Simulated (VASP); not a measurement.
# ZnSe: single point with PBE+D3(BJ)

System: ZnSe, a slab with vacuum.

```
Zn Se
1.0
     4.13800    0.00000    0.00000
    -2.06900    3.58361    0.00000
     0.00000    0.00000   28.00000
Zn Se
1 1
Direct
  0.33333 0.66667 0.51020
  0.66667 0.33333 0.48980
```

```yaml
Program: VASP 6.6.1
Task: single point
Functional: PBE
Dispersion: D3(BJ)
Potentials_or_basis: VASP PAW PBE potentials, release 64 (Zn, Se)
Cutoff: 400 eV
k_mesh: 9 × 9 × 1
Occupations: gaussian, width 0.02 eV
Spin: no spin polarisation
Dipole_correction: yes
Further_INCAR_settings: ALGO = Normal; EDIFF = 1e-06; NBANDS = 16; NELMDL = -8
```

```json
{
  "Largest force": "0.513 eV/Å",
  "Band gap on the k mesh": "1.76 eV",
  "Dispersion energy per atom": "-0.129 eV"
}
```

Forces on the atoms (eV/Å):
```
Zn   0.000  0.000 -0.513
Se   0.000  0.000  0.513
```

Levels at points of the mesh, in eV from the valence-band top:
```tsv
k point	band 7	band 8	band 9	band 10	band 11	band 12
(0.00, 0.00, 0.00)	-1.69	0.00	0.00	1.76	4.29	5.28
```

Run time: 91 s on 1 thread of Intel Xeon 8481C, on a shared host, peak memory 0.4 GiB.
